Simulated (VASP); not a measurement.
# InAs (P1) in VASP: single point with PBE

Aim: the single point of InAs with PBE.

Everything below comes from runs of VASP 6.6.1. Logs are shortened: lines on timing, memory, paths and dates and some standing lists are left out, and cuts for length are marked.

## Step 1: The cell of the first run

The typed cell holds 16 atoms: a = 8.640 Å, b = 8.640 Å, c = 8.640 Å, α = 60.00°, β = 60.00°, γ = 60.00°.

## Step 2: Single point, PBE

The input, INCAR:

```
SYSTEM = InAs
  PREC = Accurate
  ENCUT = 520
  EDIFF = 1E-7
  ISMEAR = -1
  SIGMA = 0.02
  LREAL = Auto
  LASPH = .TRUE.
  NELM = 60
  ALGO = Normal
  ISIF = 2
  LWAVE = .FALSE.
  LCHARG = .TRUE.
  GGA = PE
  LELF = .TRUE.
  LVHAR = .TRUE.
  NBANDS = 86
```

The input, KPOINTS:

```
regular mesh
0
G
  2 2 2
  0 0 0
```

The input, POSCAR:

```
InAs
1.0
    0.0000000000      6.1091831863      6.1091831863
    6.1091831863      0.0000000000      6.1091831863
    6.1091831863      6.1091831863      0.0000000000
In As
8 8
Direct
    0.0073849480      0.0097315792     -0.0098412502
   -0.0010560332     -0.0091410747      0.5028656706
   -0.0024368233      0.5132512652     -0.0018693170
   -0.0009463622      0.5042478521      0.4993079119
    0.4937601162      0.0032732690      0.0062555007
    0.5056771758      0.0106918549      0.5027204794
    0.5079957345      0.5015659060     -0.0041927045
    0.5052343997      0.4827022550      0.5036957325
    0.1164095065      0.1326365531      0.1287528915
    0.1102428884      0.1316017175      0.6237778249
    0.1308418778      0.6324629467      0.1201808781
    0.1266428713      0.6304737282      0.6165337305
    0.6269527174      0.1185160074      0.1302755173
    0.6367802178      0.1104465162      0.6359123440
    0.6194916545      0.6375916192      0.1219650774
    0.6286003190      0.6273219157      0.6219062981
```

Potentials or basis: VASP PAW PBE potentials, release 64 (In_d, As).

Command:

```console
cat potpaw_PBE.64/In_d/POTCAR potpaw_PBE.64/As/POTCAR > POTCAR
mpirun -np 1 vasp_std > vasp.out
```

OUTCAR:

```text
SYSTEM = InAs
   PREC = Accurate
   ENCUT = 520
   EDIFF = 1E-7
   ISMEAR = -1
   LREAL = Auto
   LASPH = .TRUE.
   NELM = 60
   ISIF = 2
   GGA = PE

 ion  position               nearest neighbor table
   1  0.007  0.010  0.990-  10 2.59   9 2.62  11 2.66  13 2.69
   2  0.999  0.991  0.503-  12 2.54  14 2.56  10 2.63   9 2.64
   3  0.998  0.513  0.998-  11 2.64  15 2.67   9 2.69  12 2.69
   4  0.999  0.504  0.499-  16 2.61  12 2.62  10 2.63  11 2.68
   5  0.494  0.003  0.006-  15 2.58  14 2.62  13 2.63   9 2.66
   6  0.506  0.011  0.503-  14 2.57  13 2.63  16 2.71  10 2.79
[... 8 lines left out ...]
  15  0.619  0.638  0.122-   5 2.58   7 2.64   3 2.67   8 2.70
  16  0.629  0.627  0.622-   4 2.61   7 2.64   6 2.71   8 2.73

  LATTYP: Found a face centered cubic cell.
 ALAT       =    12.2183663726

  Lattice vectors:

 A1 = (   0.0000000000,   6.1091831863,   6.1091831863)
 A2 = (   6.1091831863,   0.0000000000,   6.1091831863)
 A3 = (   6.1091831863,   6.1091831863,   0.0000000000)

Analysis of symmetry for initial positions (statically):
=====================================================================
 Subroutine PRICEL returns:
 Original cell was already a primitive cell.

 Routine SETGRP: Setting up the symmetry group for a
 face centered cubic supercell.

 Subroutine GETGRP returns: Found  1 space group operations
 (whereof  1 operations were pure point group operations)
 out of a pool of 48 trial point group operations.

The static configuration has the point symmetry C_1 .

Analysis of symmetry for dynamics (positions and initial velocities):
=====================================================================
 Subroutine PRICEL returns:
 Original cell was already a primitive cell.

 Routine SETGRP: Setting up the symmetry group for a
 face centered cubic supercell.

 Subroutine GETGRP returns: Found  1 space group operations
 (whereof  1 operations were pure point group operations)
 out of a pool of 48 trial point group operations.

The dynamic configuration has the point symmetry C_1 .

 Subroutine INISYM returns: Found  1 space group operations
 (whereof  1 operations are pure point group operations),
 and found     1 'primitive' translations

----------------------------------------------------------------------------------------

                                     Primitive cell

  volume of cell :     456.0153

  direct lattice vectors                    reciprocal lattice vectors
     0.000000000  6.109183186  6.109183186    -0.081844002  0.081844002  0.081844002
     6.109183186  0.000000000  6.109183186     0.081844002 -0.081844002  0.081844002
     6.109183186  6.109183186  0.000000000     0.081844002  0.081844002 -0.081844002

  length of vectors
     8.639689717  8.639689717  8.639689717     0.141757969  0.141757969  0.141757969

  position of ions in fractional coordinates (direct lattice)
     0.007384948  0.009731579  0.990158750
     0.998943967  0.990858925  0.502865671
     0.997563177  0.513251265  0.998130683
     0.999053638  0.504247852  0.499307912
     0.493760116  0.003273269  0.006255501
     0.505677176  0.010691855  0.502720479
[... 8 lines left out ...]
     0.619491655  0.637591619  0.121965077
     0.628600319  0.627321916  0.621906298

  ion indices of the primitive-cell ions
   primitive index   ion index
                 1           1
                 2           2
                 3           3
                 4           4
                 5           5
                 6           6
[... 8 lines left out ...]
                15          15
                16          16

----------------------------------------------------------------------------------------

 KPOINTS: regular mesh

Automatic generation of k-mesh.
 Grid dimensions read from file:
 generate k-points for:    2    2    2

 Generating k-lattice:

  Cartesian coordinates                     Fractional coordinates (reciprocal lattice)
    -0.040922001  0.040922001  0.040922001     0.500000000  0.000000000  0.000000000
     0.040922001 -0.040922001  0.040922001     0.000000000  0.500000000  0.000000000
     0.040922001  0.040922001 -0.040922001     0.000000000  0.000000000  0.500000000

  Length of vectors
     0.070878985  0.070878985  0.070878985

  Shift w.r.t. Gamma in fractional coordinates (k-lattice)
     0.000000000  0.000000000  0.000000000

 Subroutine IBZKPT returns following result:
 ===========================================

 Found      8 irreducible k-points:

 Following reciprocal coordinates:
            Coordinates               Weight
  0.000000  0.000000  0.000000      1.000000
  0.500000  0.000000  0.000000      1.000000
  0.000000  0.500000  0.000000      1.000000
  0.000000  0.000000  0.500000      1.000000
  0.500000  0.500000  0.500000      1.000000
  0.500000  0.500000  0.000000      1.000000
  0.000000  0.500000  0.500000      1.000000
  0.500000  0.000000  0.500000      1.000000
   k-points           NKPTS =      8   k-points in BZ     NKDIM =      8   number of bands    NBANDS=     86
   number of dos      NEDOS =    301   number of ions     NIONS =     16
   total plane-waves  NPLWV = 262144
   dimension x,y,z NGX =    64 NGY =   64 NGZ =   64
   dimension x,y,z NGXF=   128 NGYF=  128 NGZF=  128
   ions per type =               8   8
   NGX,Y,Z   is equivalent  to a cutoff of  12.31, 12.31, 12.31 a.u.
   NGXF,Y,Z  is equivalent  to a cutoff of  24.63, 24.63, 24.63 a.u.
 SYSTEM =  InAs
   PREC   = accura    normal or accurate (medium, high low for compatibility)
   ISTART =      0    job   : 0-new  1-cont  2-samecut
   ICHARG =      2    charge: 1-file 2-atom 10-const
   ISPIN  =      1    spin polarized calculation?
   LNONCOLLINEAR =      F non collinear calculations
   LSORBIT =      F    spin-orbit coupling
   LASPH  =      T    aspherical Exc in radial PAW
   ENCUT  =  520.0 eV  38.22 Ry    6.18 a.u.  16.06 16.06 16.06*2*pi/ulx,y,z
   NELM   =     60;   NELMIN=  2; NELMDL= -5     # of ELM steps
   EDIFF  = 0.1E-06   stopping-criterion for ELM
   LREAL  =      T    real-space projection
   EDIFFG = 0.1E-05   stopping-criterion for IOM
   NSW    =      0    number of steps for IOM
   IBRION =     -1    ionic relax: 0-MD 1-quasi-New 2-CG
   NFREE  =      0    steps in history (QN), initial steepest desc. (CG)
   ISIF   =      2    stress and relaxation
   ISYM   =      2    0-nonsym 1-usesym 2-fastsym
   POTIM  = 0.5000    time-step for ionic-motion
   TEBEG  =    0.0;   TEEND  =   0.0 temperature during run
   PSTRESS=    0.0 pullay stress
   NELECT =     144.0000    total number of electrons
   NUPDOWN=      -1.0000    fix difference up-down
   EMIN   =  10.00;   EMAX   =-10.00  energy-range for DOS
   EFERMI =   0.00;   METHOD = LEGACY
   ISMEAR =    -1;   SIGMA  =   0.02  broadening in eV -4-tet -1-fermi 0-gaus
   EFERMI_NEDOS =   21; number of points for ismear=-14 and -15
   IALGO  =     38    algorithm
   IMIX   =      4    mixing-type and parameters
     AMIX     =   0.40;   BMIX     =  1.00
     AMIX_MAG =   1.60;   BMIX_MAG =  1.00
  volume/ion in A,a.u.               =      28.50       192.33
  Fermi-wavevector in a.u.,A,eV,Ry     =   1.114814  2.106693 16.909468  1.242811
  Thomas-Fermi vector in A             =   2.251413
   LORBIT       =      0    0 simple, 1 ext, 2 COOP (PROOUT), +10 PAW based schemes
   GGA     = PE    functional components
   LHFCALC =     F    Hartree Fock is set to
   AEXX    =    0.0000 exact exchange contribution
   IVDW    =     0    specifies the selected vdW correction
   LEPSILON=     F    determine dielectric tensor
   LRPA    =     F    only Hartree local field effects (RPA)
 non-spin polarized calculation
  energy-cutoff  :      520.00
  volume of cell :      456.02
 maximum number of plane-waves:     12339
   NGX = 33   NGY = 33   NGZ = 33

 number of electron     144.0000004 magnetization

 Free energy of the ion-electron system (eV)
  ---------------------------------------------------
  ext. energy  EPLUGINS =         0.00000000
  ---------------------------------------------------
  free energy    TOTEN  =       -60.29879410 eV

  energy without entropy =      -60.29138147  energy(sigma->0) =      -60.29508779

 E-fermi :   4.2703     XC(G=0):  -8.9409

 val. band max:        4.2483225240   @ k =   0.0000   0.0000   0.0000
 cond. band min:       4.2842186973   @ k =   0.0000   0.0000   0.0000
 fundamental gap:      0.0358961734
 Fermi energy:         4.2702720649

 k-point     1 :       0.0000    0.0000    0.0000
  band No.  band energies     occupation
      1     -10.4134      2.00000
      2     -10.3589      2.00000
      3     -10.3306      2.00000
      4     -10.2856      2.00000
      5     -10.2583      2.00000
      6     -10.2270      2.00000
[... 76 lines left out ...]
     83       6.4034      0.00000
     84       8.0483      0.00000

 k-point     2 :       0.5000    0.0000    0.0000
  band No.  band energies     occupation
      1     -10.4007      2.00000
      2     -10.3497      2.00000
      3     -10.3180      2.00000
      4     -10.2852      2.00000
      5     -10.2628      2.00000
      6     -10.2373      2.00000
[... 511 lines left out ...]
     83       8.4150      0.00000
     84       8.5057      0.00000

 k-point     8 :       0.5000    0.0000    0.5000
  band No.  band energies     occupation
      1     -10.4016      2.00000
      2     -10.3466      2.00000
      3     -10.3161      2.00000
      4     -10.2788      2.00000
      5     -10.2530      2.00000
      6     -10.2117      2.00000
[... 76 lines left out ...]
     83       8.4312      0.00000
     84       8.4971      0.00000
 [bands above 84 left out]

------------------------ aborting loop because EDIFF is reached ----------------------------------------

  FORCE on cell =-STRESS in cart. coord.  units (eV):
  Direction    XX          YY          ZZ          XY          YZ          ZX
  --------------------------------------------------------------------------------------
  -------------------------------------------------------------------------------------
  Total        7.9662542      7.7394986      7.5680475      0.5008125     -0.1681566      0.9686838
  in kB       27.9888660     27.1921764     26.5897953      1.7595690     -0.5908062      3.4034015
  external PRESSURE =      27.2569459 kB  Pullay stress =       0.0000000 kB

 VOLUME and BASIS-vectors are now :
 -----------------------------------------------------------------------------
  energy-cutoff  :      520.00
  volume of cell :      456.02
      direct lattice vectors                 reciprocal lattice vectors
     0.000000000  6.109183186  6.109183186    -0.081844002  0.081844002  0.081844002
     6.109183186  0.000000000  6.109183186     0.081844002 -0.081844002  0.081844002
     6.109183186  6.109183186  0.000000000     0.081844002  0.081844002 -0.081844002

 POSITION                                       TOTAL-FORCE (eV/Angst)
 -----------------------------------------------------------------------------------
      6.10851      6.09418      0.10457         0.113958      0.055455     -0.457428
      9.12544      9.17483     12.15607        -0.049320      0.005178      0.769396
      9.23331     12.19206      9.22984        -0.123725     -0.036001     -0.034562
      6.13091      9.15377      9.18394        -0.198626     -0.200218      0.079998
      0.05821      3.05469      3.03647         0.442020     -0.080664     -0.068936
      3.13653      6.16049      3.15459        -0.266098     -0.473501     -0.903368
[... 8 lines left out ...]
      4.64027      4.52969      7.67975        -0.262421      0.580543     -0.423122
      7.63176      7.63957      7.67266         0.064905     -0.460886     -0.224431
 -----------------------------------------------------------------------------------
    total drift:                                0.024330      0.005642      0.046498

  FREE ENERGIE OF THE ION-ELECTRON SYSTEM (eV)
  ---------------------------------------------------
  free  energy   TOTEN  =       -60.2987940996 eV

  energy  without entropy=      -60.2913814705  energy(sigma->0) =      -60.29508779
```

Run time: 4.9 min. Hardware: 1 thread of Intel Xeon 6975P-C (Granite Rapids), shared host; peak memory 0.64 GiB.

Results:

- Free energy: -60.2988 eV
- Pressure: 2.7 GPa
- Largest force: 1.054 eV/Å
- Band gap on the k mesh: 0.04 eV

Forces in eV/Å, atoms in the order of the input:
```
In   0.114  0.055 -0.457
In  -0.049  0.005  0.769
In  -0.124 -0.036 -0.035
In  -0.199 -0.200  0.080
In   0.442 -0.081 -0.069
In  -0.266 -0.474 -0.903
In  -0.181  0.069 -0.205
In   0.350 -0.126  0.591
As   0.060 -0.060  0.338
As  -0.446  0.433  0.670
As   0.024  0.024 -0.063
As  -0.288  0.802 -0.436
As   0.230 -0.102  0.445
As   0.529 -0.430 -0.078
As  -0.262  0.581 -0.423
As   0.065 -0.461 -0.224
```

Caveat: the k points lie up to 0.45 Å⁻¹ apart; the atoms stand as in a frame of molecular dynamics; semilocal functionals underestimate gaps, and a narrow one can read as zero; spin-orbit coupling is left out, which moves the levels of the heavy elements; forces of over 1 eV/Å act on the atoms, so gaps and moduli don't describe the material at rest.
